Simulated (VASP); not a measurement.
# Rb (C2/m) in VASP: single point with PBEsol

Aim: the single point of Rb with PBEsol.

Everything below comes from runs of VASP 6.6.1. Logs are shortened: lines on timing, memory, paths and dates and some standing lists are left out, and cuts for length are marked.

### 1 The cell of the first run

The structure is monoclinic, space group C2/m (No. 12). The conventional cell has a = 7.444 Å, b = 5.999 Å, c = 3.354 Å, α = 90.00°, β = 113.73°, γ = 90.00°. Rb (site symmetry 2/m) has 2 Rb at 3.35 Å within 4.4 Å.

### 2 Single point, PBEsol

INCAR reads:

```
SYSTEM = Rb
ALGO = Normal ; EDIFF = 1E-6
ENCUT = 500 ; GGA = PS
GGA_COMPAT = .False. ; ISIF = 2
ISMEAR = 1 ; LASPH = .True.
LCHARG = .False. ; LREAL = .False.
LWAVE = .False. ; NBANDS = 10
NELM = 120 ; PREC = Accurate
SIGMA = 0.15
```

KPOINTS reads:

```
k-points
0
Gamma
  4 4 6
  0 0 0
```

POSCAR reads:

```
Rb
1.0
    3.7219010000     -2.9995530000      0.0000000000
    3.7219010000      2.9995530000      0.0000000000
   -1.3495300000      0.0000000000      3.0699800000
Rb
1
Direct
    0.3812250000      0.6187750000      0.0000000000
```

Potentials or basis: VASP PAW PBE potentials, release 64 (Rb_sv).

On the command line:

```bash
> cat potpaw_PBE.64/Rb_sv/POTCAR > POTCAR
> mpirun -np 1 vasp_std > vasp.out
```

OUTCAR:

```text
SYSTEM = Rb
   EDIFF = 1E-6
   ENCUT = 500
   GGA = PS
   ISIF = 2
   ISMEAR = 1
   LASPH = .True.
   LREAL = .False.
   NELM = 120
   PREC = Accurate

 ion  position               nearest neighbor table
   1  0.381  0.619  0.000-

  LATTYP: Found a base centered monoclinic cell.
 ALAT       =     7.4438020000
 B/A-ratio  =     0.8059196094
 C/A-ratio  =     0.4505099523
 COS(beta)  =    -0.4024235067

  Lattice vectors:

 A1 = (   3.7219010000,  -2.9995530000,   0.0000000000)
 A2 = (   3.7219010000,   2.9995530000,   0.0000000000)
 A3 = (  -1.3495300000,   0.0000000000,   3.0699800000)

Analysis of symmetry for initial positions (statically):
=====================================================================
 Subroutine PRICEL returns:
 Original cell was already a primitive cell.

 Routine SETGRP: Setting up the symmetry group for a
 base centered monoclinic supercell.

 Subroutine GETGRP returns: Found  4 space group operations
 (whereof  2 operations were pure point group operations)
 out of a pool of  4 trial point group operations.

The static configuration has the point symmetry C_2 .
 The point group associated with its full space group is C_2h.

Analysis of symmetry for dynamics (positions and initial velocities):
=====================================================================
 Subroutine PRICEL returns:
 Original cell was already a primitive cell.

 Routine SETGRP: Setting up the symmetry group for a
 base centered monoclinic supercell.

 Subroutine GETGRP returns: Found  4 space group operations
 (whereof  2 operations were pure point group operations)
 out of a pool of  4 trial point group operations.

The dynamic configuration has the point symmetry C_2 .
 The point group associated with its full space group is C_2h.

 Subroutine INISYM returns: Found  4 space group operations
 (whereof  2 operations are pure point group operations),
 and found     1 'primitive' translations

----------------------------------------------------------------------------------------

                                     Primitive cell

  volume of cell :      68.5468

  direct lattice vectors                    reciprocal lattice vectors
     3.721901000 -2.999553000  0.000000000     0.134339952 -0.166691504  0.059054390
     3.721901000  2.999553000  0.000000000     0.134339952  0.166691504  0.059054390
    -1.349530000  0.000000000  3.069980000     0.000000000  0.000000000  0.325735021

  length of vectors
     4.780153267  4.780153267  3.353506884     0.222082644  0.222082644  0.325735021

  position of ions in fractional coordinates (direct lattice)
     0.381225000  0.618775000  0.000000000

  ion indices of the primitive-cell ions
   primitive index   ion index
                 1           1

----------------------------------------------------------------------------------------

 KPOINTS: k-points

Automatic generation of k-mesh.
 Grid dimensions read from file:
 generate k-points for:    4    4    6

 Generating k-lattice:

  Cartesian coordinates                     Fractional coordinates (reciprocal lattice)
     0.033584988 -0.041672876  0.014763597     0.250000000  0.000000000  0.000000000
     0.033584988  0.041672876  0.014763597     0.000000000  0.250000000  0.000000000
     0.000000000  0.000000000  0.054289170     0.000000000  0.000000000  0.166666667

  Length of vectors
     0.055520661  0.055520661  0.054289170

  Shift w.r.t. Gamma in fractional coordinates (k-lattice)
     0.000000000  0.000000000  0.000000000

 Subroutine IBZKPT returns following result:
 ===========================================

 Found     34 irreducible k-points:

 Following reciprocal coordinates:
            Coordinates               Weight
  0.000000  0.000000  0.000000      1.000000
  0.250000 -0.000000 -0.000000      4.000000
  0.500000 -0.000000 -0.000000      2.000000
  0.250000  0.250000 -0.000000      2.000000
  0.500000  0.250000  0.000000      4.000000
 -0.250000  0.250000  0.000000      2.000000
[... 16 lines left out ...]
  0.500000  0.250000  0.333333      4.000000
 -0.250000  0.250000  0.333333      4.000000
 [... further k-points ...]
   k-points           NKPTS =     34   k-points in BZ     NKDIM =     34   number of bands    NBANDS=     10
   number of dos      NEDOS =    301   number of ions     NIONS =      1
   total plane-waves  NPLWV =  31104
   dimension x,y,z NGX =    36 NGY =   36 NGZ =   24
   dimension x,y,z NGXF=    72 NGYF=   72 NGZF=   48
   ions per type =               1
   NGX,Y,Z   is equivalent  to a cutoff of  12.52, 12.52, 11.90 a.u.
   NGXF,Y,Z  is equivalent  to a cutoff of  25.04, 25.04, 23.80 a.u.
 SYSTEM =  Rb
   PREC   = accura    normal or accurate (medium, high low for compatibility)
   ISTART =      0    job   : 0-new  1-cont  2-samecut
   ICHARG =      2    charge: 1-file 2-atom 10-const
   ISPIN  =      1    spin polarized calculation?
   LNONCOLLINEAR =      F non collinear calculations
   LSORBIT =      F    spin-orbit coupling
   LASPH  =      T    aspherical Exc in radial PAW
   ENCUT  =  500.0 eV  36.75 Ry    6.06 a.u.   8.72  8.72  6.11*2*pi/ulx,y,z
   NELM   =    120;   NELMIN=  2; NELMDL= -5     # of ELM steps
   EDIFF  = 0.1E-05   stopping-criterion for ELM
   LREAL  =      F    real-space projection
   EDIFFG = 0.1E-04   stopping-criterion for IOM
   NSW    =      0    number of steps for IOM
   IBRION =     -1    ionic relax: 0-MD 1-quasi-New 2-CG
   NFREE  =      0    steps in history (QN), initial steepest desc. (CG)
   ISIF   =      2    stress and relaxation
   ISYM   =      2    0-nonsym 1-usesym 2-fastsym
   POTIM  = 0.5000    time-step for ionic-motion
   TEBEG  =    0.0;   TEEND  =   0.0 temperature during run
   PSTRESS=    0.0 pullay stress
   NELECT =       9.0000    total number of electrons
   NUPDOWN=      -1.0000    fix difference up-down
   EMIN   =  10.00;   EMAX   =-10.00  energy-range for DOS
   EFERMI =   0.00;   METHOD = LEGACY
   ISMEAR =     1;   SIGMA  =   0.15  broadening in eV -4-tet -1-fermi 0-gaus
   EFERMI_NEDOS =   21; number of points for ismear=-14 and -15
   IALGO  =     38    algorithm
   IMIX   =      4    mixing-type and parameters
     AMIX     =   0.40;   BMIX     =  1.00
     AMIX_MAG =   1.60;   BMIX_MAG =  1.00
  volume/ion in A,a.u.               =      68.55       462.58
  Fermi-wavevector in a.u.,A,eV,Ry     =   0.832070  1.572385  9.419872  0.692341
  Thomas-Fermi vector in A             =   1.945064
   LORBIT       =      0    0 simple, 1 ext, 2 COOP (PROOUT), +10 PAW based schemes
   GGA     = PS    functional components
   LHFCALC =     F    Hartree Fock is set to
   AEXX    =    0.0000 exact exchange contribution
   IVDW    =     0    specifies the selected vdW correction
   LEPSILON=     F    determine dielectric tensor
   LRPA    =     F    only Hartree local field effects (RPA)
 non-spin polarized calculation
 Methfessel and Paxton  Order N= 1 SIGMA  =   0.15
  energy-cutoff  :      500.00
  volume of cell :       68.55
 maximum number of plane-waves:      1756
 NGX is ok and might be reduce to    36
   NGX = 17   NGY = 17   NGZ = 13

 number of electron       9.0000000 magnetization

 Free energy of the ion-electron system (eV)
  ---------------------------------------------------
  ext. energy  EPLUGINS =         0.00000000
  ---------------------------------------------------
  free energy    TOTEN  =        -0.65910796 eV

  energy without entropy =       -0.65975263  energy(sigma->0) =       -0.65932285

 E-fermi :   0.7241     XC(G=0):  -6.2665

 val. band max:        0.6883028531   @ k =   0.5000   0.2500   0.0000
 cond. band min:       0.7974036467   @ k =   0.5000  -0.0000  -0.0000
 fundamental gap:      0.1091007935
 Fermi energy:         0.7240649017

 k-point     1 :       0.0000    0.0000    0.0000
  band No.  band energies     occupation
      1     -28.6025      2.00000
      2     -12.5958      2.00000
      3     -12.5903      2.00000
      4     -12.0180      2.00000
      5      -1.6307      2.00000
      6       2.4267     -0.00000
      7       3.1167     -0.00000
      8       5.7731      0.00000
      9       6.1801      0.00000
     10       6.7174      0.00000

 k-point     2 :       0.2500   -0.0000   -0.0000
  band No.  band energies     occupation
      1     -28.6001      2.00000
      2     -12.6627      2.00000
      3     -12.5880      2.00000
      4     -12.0211      2.00000
      5      -1.0346      2.00000
      6       2.0381     -0.00000
      7       3.0457     -0.00000
      8       4.7756      0.00000
      9       5.9210      0.00000
     10       7.8301      0.00000

 k-point     3 :       0.5000   -0.0000   -0.0000
  band No.  band energies     occupation
      1     -28.5977      2.00000
      2     -12.7304      2.00000
      3     -12.5829      2.00000
      4     -12.0241      2.00000
      5       0.1586      2.00000
      6       0.7974      0.27209
      7       3.1014     -0.00000
      8       4.4032      0.00000
      9       6.6806      0.00000
     10       7.0514      0.00000

 k-point     4 :       0.2500    0.2500   -0.0000
  band No.  band energies     occupation
      1     -28.5978      2.00000
      2     -12.6614      2.00000
      3     -12.6453      2.00000
      4     -12.0243      2.00000
      5      -0.5969      2.00000
      6       2.4100     -0.00000
      7       2.7568     -0.00000
      8       3.3901     -0.00000
      9       7.1244      0.00000
     10       7.7069      0.00000
[... 222 lines left out ...]
 k-point    22 :       0.2500    0.2500    0.3333
  band No.  band energies     occupation
      1     -28.4647      2.00000
      2     -13.1946      2.00000
      3     -12.5168      2.00000
      4     -12.4978      2.00000
      5       1.6434     -0.00000
      6       2.7569     -0.00000
      7       2.9430     -0.00000
      8       3.9672      0.00000
      9       5.7416      0.00000
     10       6.4761      0.00000

 k-point    23 :       0.5000    0.2500    0.3333
  band No.  band energies     occupation
      1     -28.4646      2.00000
      2     -13.1923      2.00000
      3     -12.5162      2.00000
      4     -12.5003      2.00000
      5       1.7183     -0.00000
      6       2.1410     -0.00000
      7       3.4884     -0.00000
      8       4.1473      0.00000
      9       5.8302      0.00000
     10       6.6568      0.00000

 k-point    24 :      -0.2500    0.2500    0.3333
  band No.  band energies     occupation
      1     -28.4663      2.00000
      2     -13.1910      2.00000
      3     -12.5165      2.00000
      4     -12.4604      2.00000
      5       1.1773     -0.00017
      6       2.1982     -0.00000
      7       3.3531     -0.00000
      8       5.1820      0.00000
      9       5.4889      0.00000
     10       6.3037      0.00000

 [... further k-points ...]

------------------------ aborting loop because EDIFF is reached ----------------------------------------

  FORCE on cell =-STRESS in cart. coord.  units (eV):
  Direction    XX          YY          ZZ          XY          YZ          ZX
  --------------------------------------------------------------------------------------
  -------------------------------------------------------------------------------------
  Total        0.5250073     -0.1848457      1.9543767      0.0000000      0.0000000     -0.8227530
  in kB       12.2712552     -4.3204910     45.6806166      0.0000000      0.0000000    -19.2306150
  external PRESSURE =      17.8771270 kB  Pullay stress =       0.0000000 kB

 VOLUME and BASIS-vectors are now :
 -----------------------------------------------------------------------------
  energy-cutoff  :      500.00
  volume of cell :       68.55
      direct lattice vectors                 reciprocal lattice vectors
     3.721901000 -2.999553000  0.000000000     0.134339952 -0.166691504  0.059054390
     3.721901000  2.999553000  0.000000000     0.134339952  0.166691504  0.059054390
    -1.349530000  0.000000000  3.069980000     0.000000000  0.000000000  0.325735021

 POSITION                                       TOTAL-FORCE (eV/Angst)
 -----------------------------------------------------------------------------------
      3.72190      0.71254      0.00000        -0.000000      0.000000      0.000000
 -----------------------------------------------------------------------------------
    total drift:                               -0.000000      0.000000      0.000000

  FREE ENERGIE OF THE ION-ELECTRON SYSTEM (eV)
  ---------------------------------------------------
  free  energy   TOTEN  =        -0.6591079559 eV

  energy  without entropy=       -0.6597526307  energy(sigma->0) =       -0.65932285
```

Wall time 6.6 s (1 thread of Intel Xeon 6975P-C (Granite Rapids), shared host); peak memory 0.17 GiB.

What came out:

| Item | Value |
| --- | --- |
| Free energy | -0.6591 eV |
| Pressure | 1.8 GPa |

Stress tensor (GPa, compression positive):
```
 1.23  0.00 -1.92
 0.00 -0.43  0.00
-1.92  0.00  4.57
```

Caveat: the PAW data sets were made with another functional, which shifts forces and pressure a little.
